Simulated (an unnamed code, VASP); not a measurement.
**ZrO2: VASP beside the unnamed code**

```
Zr O
1.0
     1.74308   -3.86927    0.00000
     1.74308    3.86927    0.00000
     0.00000    0.00000    5.43445
Zr O
2 4
Direct
  0.62181 0.37819 0.75000
  0.37819 0.62181 0.25000
  0.00000 0.00000 0.00000
  0.00000 0.00000 0.50000
  0.30686 0.69314 0.75000
  0.69314 0.30686 0.25000
```

Alike in both runs: task single point; functional PBE; k mesh 8 × 8 × 5; occupations fermi-dirac, width 0.05 eV; no spin polarisation.

```csv
,VASP,unnamed code
version,VASP 6.6.1,unnamed code
potentials or method,"VASP PAW PBE potentials, release 64 (Zr_sv, O), cutoff 600 eV","all-electron LAPW, scalar-relativistic"
```

|  | VASP | unnamed code | unnamed code less VASP |
| --- | --- | --- | --- |
| gap on the k mesh at the Fermi level (eV) | 0.81 | 0.81 | +0.004 |
| least direct gap on the mesh (eV) | 0.81 | 0.81 | +0.004 |
| rms of the force components (eV/Å) | 0.441 | 0.443 | +0.0019 |

Atom by atom the forces differ by 0.006 eV/Å (rms over components). The unnamed code ran all-electron here, and VASP with PAW potentials.

Time and hardware:

|  | VASP | unnamed code |
| --- | --- | --- |
| wall time | not given | 23 s |
| run on | 1 core | 4 threads |
| processor | AMD EPYC 7R13 (Zen 3) | Arm Neoverse V2 |
| launch command | `mpirun -np 1 vasp_std > vasp.out` | `dft run input.yaml --threads 4 --pin off --max-ram 12288MiB --backend cpu --events-out ev --progress --plain --runs-dir out` |

Each time is that of a single run on a shared host, so it is rough. A time includes anything else that the run computed. The unnamed code was a development build.
